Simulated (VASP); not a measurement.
# MgO (P6_3/mmc) in VASP: settings compared

Aim: see how the results for MgO move with the level of theory and the settings. Levels: LDA, r2SCAN, PBE, HSE06. Tasks: single point.

Program: VASP 6.6.1. These are calculated values, not measurements. Logs are shortened: lines on timing, memory, paths and dates and some standing lists are left out, and cuts for length are marked.

## (1) The cell of the first run

The structure is hexagonal, space group P6_3/mmc (No. 194). The conventional cell has a = 2.923 Å, b = 2.923 Å, c = 5.092 Å, α = 90.00°, β = 90.00°, γ = 120.00°. Mg (site symmetry -3m) has 6 O at 2.11 Å and 2 Mg at 2.55 Å within 2.8 Å. Within 2.8 Å of O (site symmetry -6m2) lie 6 Mg at 2.11 Å.

## (2) Single point, LDA

INCAR reads:

```
ALGO = Normal ; EDIFF = 1E-6
ENCUT = 520 ; GGA = CA
ISIF = 2 ; ISMEAR = 0
LASPH = T ; LCHARG = T
LELF = T ; LREAL = F
LVHAR = T ; LWAVE = F
NBANDS = 16 ; NELM = 80
PREC = Accurate ; SIGMA = 0.01
```

KPOINTS reads:

```
k-points
0
Gamma
  6 6 4
```

POSCAR reads:

```
MgO
1.0
    2.9230552963      0.0000000000      0.0000000000
   -1.4615276482      2.5314401432      0.0000000000
    0.0000000000      0.0000000000      5.0921016484
Mg O
2 2
Direct
    0.0000000000      0.0000000000      0.0000000000
    0.0000000000      0.0000000000      0.5000000000
    0.3333333333      0.6666666667      0.2500000000
    0.6666666667      0.3333333333      0.7500000000
```

Potentials or basis: VASP PAW LDA potentials, release 64 (Mg, O).

The run is started by

```sh
$ cat potpaw_LDA.64/Mg/POTCAR potpaw_LDA.64/O/POTCAR > POTCAR
$ mpirun -np 1 vasp_std > vasp.out
```

OUTCAR:

```text
EDIFF = 1E-6
   ENCUT = 520
   GGA = CA
   ISIF = 2
   ISMEAR = 0
   LASPH = T
   LREAL = F
   NELM = 80
   PREC = Accurate

 ion  position               nearest neighbor table
   1  0.000  0.000  0.000-   3 2.11   4 2.11   3 2.11   4 2.11   4 2.11   3 2.11   2 2.55   2 2.55

   2  0.000  0.000  0.500-   3 2.11   4 2.11   3 2.11   4 2.11   4 2.11   3 2.11   1 2.55   1 2.55

   3  0.333  0.667  0.250-   1 2.11   2 2.11   1 2.11   2 2.11   1 2.11   2 2.11
   4  0.667  0.333  0.750-   1 2.11   2 2.11   1 2.11   2 2.11   1 2.11   2 2.11

  LATTYP: Found a hexagonal cell.
 ALAT       =     2.9230552963
 C/A-ratio  =     1.7420476632

  Lattice vectors:

 A1 = (   2.9230552963,   0.0000000000,   0.0000000000)
 A2 = (  -1.4615276482,   2.5314401432,   0.0000000000)
 A3 = (   0.0000000000,   0.0000000000,   5.0921016484)

Analysis of symmetry for initial positions (statically):
=====================================================================
 Subroutine PRICEL returns:
 Original cell was already a primitive cell.

 Routine SETGRP: Setting up the symmetry group for a
 hexagonal supercell.

 Subroutine GETGRP returns: Found 24 space group operations
 (whereof 12 operations were pure point group operations)
 out of a pool of 24 trial point group operations.

The static configuration has the point symmetry D_3d.
 The point group associated with its full space group is D_6h.

Analysis of symmetry for dynamics (positions and initial velocities):
=====================================================================
 Subroutine PRICEL returns:
 Original cell was already a primitive cell.

 Routine SETGRP: Setting up the symmetry group for a
 hexagonal supercell.

 Subroutine GETGRP returns: Found 24 space group operations
 (whereof 12 operations were pure point group operations)
 out of a pool of 24 trial point group operations.

The dynamic configuration has the point symmetry D_3d.
 The point group associated with its full space group is D_6h.

 Subroutine INISYM returns: Found 24 space group operations
 (whereof 12 operations are pure point group operations),
 and found     1 'primitive' translations

----------------------------------------------------------------------------------------

                                     Primitive cell

  volume of cell :      37.6792

  direct lattice vectors                    reciprocal lattice vectors
     2.923055296  0.000000000  0.000000000     0.342107794  0.197516027  0.000000000
    -1.461527648  2.531440143  0.000000000     0.000000000  0.395032054  0.000000000
     0.000000000  0.000000000  5.092101648     0.000000000  0.000000000  0.196382568

  length of vectors
     2.923055296  2.923055296  5.092101648     0.395032054  0.395032054  0.196382568

  position of ions in fractional coordinates (direct lattice)
     0.000000000  0.000000000  0.000000000
     0.000000000  0.000000000  0.500000000
     0.333333333  0.666666667  0.250000000
     0.666666667  0.333333333  0.750000000

  ion indices of the primitive-cell ions
   primitive index   ion index
                 1           1
                 2           2
                 3           3
                 4           4

----------------------------------------------------------------------------------------

 KPOINTS: k-points

Automatic generation of k-mesh.
 Grid dimensions read from file:
 generate k-points for:    6    6    4

 Generating k-lattice:

  Cartesian coordinates                     Fractional coordinates (reciprocal lattice)
     0.057017966  0.032919338  0.000000000     0.166666667  0.000000000  0.000000000
     0.000000000  0.065838676  0.000000000     0.000000000  0.166666667  0.000000000
     0.000000000  0.000000000  0.049095642     0.000000000  0.000000000  0.250000000

  Length of vectors
     0.065838676  0.065838676  0.049095642

  Shift w.r.t. Gamma in fractional coordinates (k-lattice)
     0.000000000  0.000000000  0.000000000

 Subroutine IBZKPT returns following result:
 ===========================================

 Found     21 irreducible k-points:

 Following reciprocal coordinates:
            Coordinates               Weight
  0.000000  0.000000  0.000000      1.000000
  0.166667  0.000000  0.000000      6.000000
  0.333333  0.000000  0.000000      6.000000
  0.500000  0.000000  0.000000      3.000000
  0.166667  0.166667  0.000000      6.000000
  0.333333  0.166667  0.000000     12.000000
[... 13 lines left out ...]
  0.333333  0.166667  0.500000     12.000000
  0.333333  0.333333  0.500000      2.000000
   k-points           NKPTS =     21   k-points in BZ     NKDIM =     21   number of bands    NBANDS=     16
   number of dos      NEDOS =    301   number of ions     NIONS =      4
   total plane-waves  NPLWV =  23040
   dimension x,y,z NGX =    24 NGY =   24 NGZ =   40
   dimension x,y,z NGXF=    48 NGYF=   48 NGZF=   80
   ions per type =               2   2
   NGX,Y,Z   is equivalent  to a cutoff of  13.65, 13.65, 13.06 a.u.
   NGXF,Y,Z  is equivalent  to a cutoff of  27.30, 27.30, 26.12 a.u.
 SYSTEM =  unknown system
   PREC   = accura    normal or accurate (medium, high low for compatibility)
   ISTART =      0    job   : 0-new  1-cont  2-samecut
   ICHARG =      2    charge: 1-file 2-atom 10-const
   ISPIN  =      1    spin polarized calculation?
   LNONCOLLINEAR =      F non collinear calculations
   LSORBIT =      F    spin-orbit coupling
   LASPH  =      T    aspherical Exc in radial PAW
   ENCUT  =  520.0 eV  38.22 Ry    6.18 a.u.   5.43  5.43  9.47*2*pi/ulx,y,z
   NELM   =     80;   NELMIN=  2; NELMDL= -5     # of ELM steps
   EDIFF  = 0.1E-05   stopping-criterion for ELM
   LREAL  =      F    real-space projection
   EDIFFG = 0.1E-04   stopping-criterion for IOM
   NSW    =      0    number of steps for IOM
   IBRION =     -1    ionic relax: 0-MD 1-quasi-New 2-CG
   NFREE  =      0    steps in history (QN), initial steepest desc. (CG)
   ISIF   =      2    stress and relaxation
   ISYM   =      2    0-nonsym 1-usesym 2-fastsym
   POTIM  = 0.5000    time-step for ionic-motion
   TEBEG  =    0.0;   TEEND  =   0.0 temperature during run
   PSTRESS=    0.0 pullay stress
   NELECT =      16.0000    total number of electrons
   NUPDOWN=      -1.0000    fix difference up-down
   EMIN   =  10.00;   EMAX   =-10.00  energy-range for DOS
   EFERMI =   0.00;   METHOD = LEGACY
   ISMEAR =     0;   SIGMA  =   0.01  broadening in eV -4-tet -1-fermi 0-gaus
   EFERMI_NEDOS =   21; number of points for ismear=-14 and -15
   IALGO  =     38    algorithm
   IMIX   =      4    mixing-type and parameters
     AMIX     =   0.40;   BMIX     =  1.00
     AMIX_MAG =   1.60;   BMIX_MAG =  1.00
  volume/ion in A,a.u.               =       9.42        63.57
  Fermi-wavevector in a.u.,A,eV,Ry     =   1.230498  2.325304 20.600925  1.514125
  Thomas-Fermi vector in A             =   2.365344
   LORBIT       =      0    0 simple, 1 ext, 2 COOP (PROOUT), +10 PAW based schemes
   GGA     = CA    functional components
   LHFCALC =     F    Hartree Fock is set to
   AEXX    =    0.0000 exact exchange contribution
   IVDW    =     0    specifies the selected vdW correction
   LEPSILON=     F    determine dielectric tensor
   LRPA    =     F    only Hartree local field effects (RPA)
 non-spin polarized calculation
 Gauss-broadening in eV      SIGMA  =   0.01
  energy-cutoff  :      520.00
  volume of cell :       37.68
 maximum number of plane-waves:      1039
 NGX is ok and might be reduce to    24

 number of electron      15.9999995 magnetization

 Free energy of the ion-electron system (eV)
  ---------------------------------------------------
  ext. energy  EPLUGINS =         0.00000000
  ---------------------------------------------------
  free energy    TOTEN  =       -26.23784243 eV

  energy without entropy =      -26.23784243  energy(sigma->0) =      -26.23784243

 E-fermi :   3.0382     XC(G=0): -11.5412

 val. band max:        2.9905637301   @ k =   0.0000   0.0000   0.0000
 cond. band min:       7.3645787056   @ k =   0.0000   0.0000   0.0000
 fundamental gap:      4.3740149756
 Fermi energy:         3.0381950838

 k-point     1 :       0.0000    0.0000    0.0000
  band No.  band energies     occupation
      1     -14.1309      2.00000
      2     -12.9670      2.00000
      3      -2.0508      2.00000
      4       2.4593      2.00000
      5       2.4593      2.00000
      6       2.4778      2.00000
[... 8 lines left out ...]
     15      19.9886      0.00000
     16      19.9886      0.00000

 k-point     2 :       0.1667    0.0000    0.0000
  band No.  band energies     occupation
      1     -13.8544      2.00000
      2     -12.8332      2.00000
      3      -1.6430      2.00000
      4       1.3670      2.00000
      5       1.6766      2.00000
      6       2.2616      2.00000
[... 8 lines left out ...]
     15      20.1353      0.00000
     16      20.2533      0.00000

 k-point     3 :       0.3333    0.0000    0.0000
  band No.  band energies     occupation
      1     -13.2029      2.00000
      2     -12.5798      2.00000
      3      -0.6142      2.00000
      4      -0.5999      2.00000
      5       0.0610      2.00000
      6       1.8985      2.00000
[... 8 lines left out ...]
     15      19.2396      0.00000
     16      21.2800      0.00000

 k-point     4 :       0.5000    0.0000    0.0000
  band No.  band energies     occupation
      1     -12.7422      2.00000
      2     -12.5344      2.00000
      3      -1.5065      2.00000
      4      -0.6059      2.00000
      5       0.2820      2.00000
      6       1.3657      2.00000
[... 8 lines left out ...]
     15      18.8748      0.00000
     16      21.7190      0.00000

 k-point     5 :       0.1667    0.1667    0.0000
  band No.  band energies     occupation
      1     -13.3879      2.00000
      2     -12.6350      2.00000
      3      -0.9147      2.00000
      4       0.1767      2.00000
      5       0.3946      2.00000
      6       1.7782      2.00000
[... 8 lines left out ...]
     15      18.3440      0.00000
     16      20.6754      0.00000

 k-point     6 :       0.3333    0.1667    0.0000
  band No.  band energies     occupation
      1     -12.7991      2.00000
      2     -12.4858      2.00000
      3      -1.0387      2.00000
      4      -0.2985      2.00000
      5       0.1615      2.00000
      6       1.0529      2.00000
[... 8 lines left out ...]
     15      16.9196      0.00000
     16      20.8635      0.00000
[... 210 lines left out ...]
 k-point    18 :       0.5000    0.0000    0.5000
  band No.  band energies     occupation
      1     -12.6343      2.00000
      2     -12.6343      2.00000
      3      -1.4794      2.00000
      4      -1.4794      2.00000
      5       1.4243      2.00000
      6       1.4243      2.00000
[... 8 lines left out ...]
     15      20.2476      0.00000
     16      20.2476      0.00000

 k-point    19 :       0.1667    0.1667    0.5000
  band No.  band energies     occupation
      1     -13.0291      2.00000
      2     -13.0291      2.00000
      3      -0.5001      2.00000
      4      -0.5001      2.00000
      5       1.3699      2.00000
      6       1.3699      2.00000
[... 8 lines left out ...]
     15      19.4270      0.00000
     16      19.4270      0.00000

 k-point    20 :       0.3333    0.1667    0.5000
  band No.  band energies     occupation
      1     -12.6412      2.00000
      2     -12.6412      2.00000
      3      -1.0946      2.00000
      4      -1.0946      2.00000
      5       0.9685      2.00000
      6       0.9685      2.00000
[... 8 lines left out ...]
     15      18.9523      0.00000
     16      18.9523      0.00000

 k-point    21 :       0.3333    0.3333    0.5000
  band No.  band energies     occupation
      1     -12.5084      2.00000
      2     -12.5084      2.00000
      3      -0.6374      2.00000
      4      -0.6374      2.00000
      5      -0.0793      2.00000
      6      -0.0793      2.00000
[... 8 lines left out ...]
     15      18.5372      0.00000
     16      18.5372      0.00000

------------------------ aborting loop because EDIFF is reached ----------------------------------------

  FORCE on cell =-STRESS in cart. coord.  units (eV):
  Direction    XX          YY          ZZ          XY          YZ          ZX
  --------------------------------------------------------------------------------------
  -------------------------------------------------------------------------------------
  Total       -1.5554377     -1.5554377     -1.6171240      0.0000000     -0.0000000      0.0000000
  in kB      -66.1395827    -66.1395827    -68.7625788      0.0000000     -0.0000000      0.0000000
  external PRESSURE =     -67.0139147 kB  Pullay stress =       0.0000000 kB

 VOLUME and BASIS-vectors are now :
 -----------------------------------------------------------------------------
  energy-cutoff  :      520.00
  volume of cell :       37.68
      direct lattice vectors                 reciprocal lattice vectors
     2.923055296  0.000000000  0.000000000     0.342107794  0.197516027  0.000000000
    -1.461527648  2.531440143  0.000000000     0.000000000  0.395032054  0.000000000
     0.000000000  0.000000000  5.092101648     0.000000000  0.000000000  0.196382568

 POSITION                                       TOTAL-FORCE (eV/Angst)
 -----------------------------------------------------------------------------------
      0.00000      0.00000      0.00000        -0.000000      0.000000     -0.000000
      0.00000      0.00000      2.54605        -0.000000      0.000000     -0.000000
     -0.00000      1.68763      1.27303         0.000000     -0.000000      0.000000
      1.46153      0.84381      3.81908         0.000000      0.000000     -0.000000
 -----------------------------------------------------------------------------------
    total drift:                               -0.000000      0.000000     -0.000000

  FREE ENERGIE OF THE ION-ELECTRON SYSTEM (eV)
  ---------------------------------------------------
  free  energy   TOTEN  =       -26.2378424348 eV

  energy  without entropy=      -26.2378424348  energy(sigma->0) =      -26.23784243
```

It took 7.4 s on 1 thread of Intel Xeon 6975P-C (Granite Rapids), shared host; peak memory 0.13 GiB.

Results:

| Property | Result |
| --- | --- |
| Free energy | -26.2378 eV |
| Pressure | -6.7 GPa |
| Band gap on the k mesh | 4.37 eV |

Stress tensor (GPa, compression positive):
```
-6.61  0.00  0.00
 0.00 -6.61  0.00
 0.00  0.00 -6.88
```

Caveat: the cell stands under tension.

(Continued in part 2 of 3.)
